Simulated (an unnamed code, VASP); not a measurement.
## Sr in VASP and in the unnamed code

File INCAR:

```
ALGO = Normal
EDIFF = 1E-6
ENCUT = 520
ISIF = 2
ISMEAR = -1
LASPH = T
LCHARG = T
LELF = T
LREAL = F
LVHAR = T
LWAVE = F
NBANDS = 17
NELM = 80
PREC = Accurate
SIGMA = 0.08
```

The input KPOINTS:

```
k-points
0
Gamma
  10 10 5
```

POSCAR

```
Sr
1.0
    4.2238002163      0.0000000000      0.0000000000
   -2.1119001082      3.6579182878      0.0000000000
    0.0000000000      0.0000000000      7.0500000000
Sr
2
Direct
    0.3333333333      0.6666666667      0.2500000000
    0.6666666667      0.3333333333      0.7500000000
```

Input for the unnamed code:

```yaml
crystal:
  lattice:
    - [4.2238002163, 0.0, 0.0]
    - [-2.1119001082, 3.6579182878, 0.0]
    - [0.0, 0.0, 7.05]
  atoms:
    - { symbol: Sr, position: [0.3333333333, 0.6666666667, 0.25] }
    - { symbol: Sr, position: [0.6666666667, 0.3333333333, 0.75] }
kpoints:
  mp_grid: { grid: [10, 10, 5] }
  band_path:
    path:
      - [0.0, 0.0, 0.0]
      - [0.5, 0.0, 0.0]
      - [0.3333333333, 0.3333333333, 0.0]
      - [0.0, 0.0, 0.0]
      - [0.0, 0.0, 0.5]
      - [0.5, 0.0, 0.5]
      - [0.3333333333, 0.3333333333, 0.5]
      - [0.0, 0.0, 0.5]
      - [0.5, 0.0, 0.5]
    npoints: 5
scf:
  occupations: { method: fermi_dirac, width: 0.08 }
hamiltonian:
  xc: lda
  pseudopotentials: { kind: all_electron, lapw: { basis_error: 0.001 } }
output:
  forces: true
  stress: true
  eigenvalues: true
```

Change from the starting cell: equal xx and yy strain of -2 %.

Alike in both runs: task single point; functional LDA; k mesh 10 × 10 × 5; occupations fermi-dirac, width 0.08 eV; no spin polarisation.

|  | VASP | unnamed code |
| --- | --- | --- |
| version | VASP 6.6.1 | unnamed code |
| potentials or method | VASP PAW LDA potentials, release 64 (Sr_sv), cutoff 520 eV | all-electron LAPW, scalar-relativistic |

|  | VASP | unnamed code | unnamed code less VASP |
| --- | --- | --- | --- |
| pressure (GPa) | -1.2 | -1.2 | +0.01 |
| traceless stress, the component that is largest in VASP (GPa) | -0.22 | -0.21 | +0.005 |

LDA's correlation is that of Perdew and Zunger in VASP and of Perdew and Wang (1992) in the unnamed code. The unnamed code ran all-electron here, and VASP with PAW potentials.

Run times:

|  | VASP | unnamed code |
| --- | --- | --- |
| wall time | not given | 7.6 s |
| run on | 1 core | 1 thread |
| processor | Intel Xeon 8481C | Arm Neoverse V2 |
| launch command | `mpirun -np 1 vasp_std > vasp.out` | `dft run input.yaml --threads 1 --pin off --max-ram 3072MiB --backend cpu --events-out ev --progress --plain --runs-dir out` |

Each time is that of a single run on a host shared with other jobs, which can slow it. A time includes anything else that the run computed. The unnamed code was a development build.
